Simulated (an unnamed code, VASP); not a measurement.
# One calculation of Ga2SbAs, two programs

```xyz
4
Lattice="4.1654 0.0000 0.0000 -2.0827 3.6074 0.0000 0.0000 0.0000 6.8698" Properties=species:S:1:pos:R:3 pbc="T T T"
As    2.0827    1.2025   -0.0042
Sb    0.0000    2.4049    3.4251
Ga    2.0827    1.2025    4.4013
Ga    0.0000    2.4049    0.7649
```

Alike in both runs: task single point; functional r2SCAN; k mesh 12 × 12 × 4; occupations fermi-dirac, width 0.02 eV; no spin polarisation.

|  | VASP | unnamed code |
| --- | --- | --- |
| version | VASP 6.6.1 | unnamed code |
| potentials or method | VASP PAW PBE potentials, release 64 (As, Sb, Ga_d) | plane waves, PAW |
| plane-wave cutoff (eV) | 550 | 500 |
| valence electrons in the cell | 36 | 56 |

VASP gave:

```
pressure (GPa)                                                : 0.0
traceless stress, the component that is largest in VASP (GPa) : 0.15
rms of the force components (eV/Å)                            : 0.005
```

Q: What did the unnamed code give for the same quantities?

A: Pressure (GPa): -0.1; traceless stress, the component that is largest in VASP (GPa): 0.13; rms of the force components (eV/Å): 0.009.

VASP's potentials were made for PBE, not for r2SCAN. Atom by atom the forces differ by 0.004 eV/Å (rms over components). With one functional, cell and mesh, what is left measures potentials, basis and numerics. VASP's potentials hold 36 valence electrons a cell and the unnamed code's 56, so a difference there can come from the potentials and not from the codes.

Neither program's run includes spin-orbit coupling.

Run times:

|  | VASP | unnamed code |
| --- | --- | --- |
| wall time | not given | 30 s |
| run on | 1 core | 2 threads |
| processor | AMD EPYC 7R13 | Arm Neoverse V2 |
| launch command | `mpirun -np 1 vasp_std > vasp.out` | `dft run input.yaml --threads 2 --pin off --max-ram 2764MiB --backend cpu --events-out ev --progress --plain --runs-dir out` |

Each time is that of a single run on a shared host, so it is rough. A run may also have computed things that aren't shown. The unnamed code was a development build. These times show the scale of the cost.
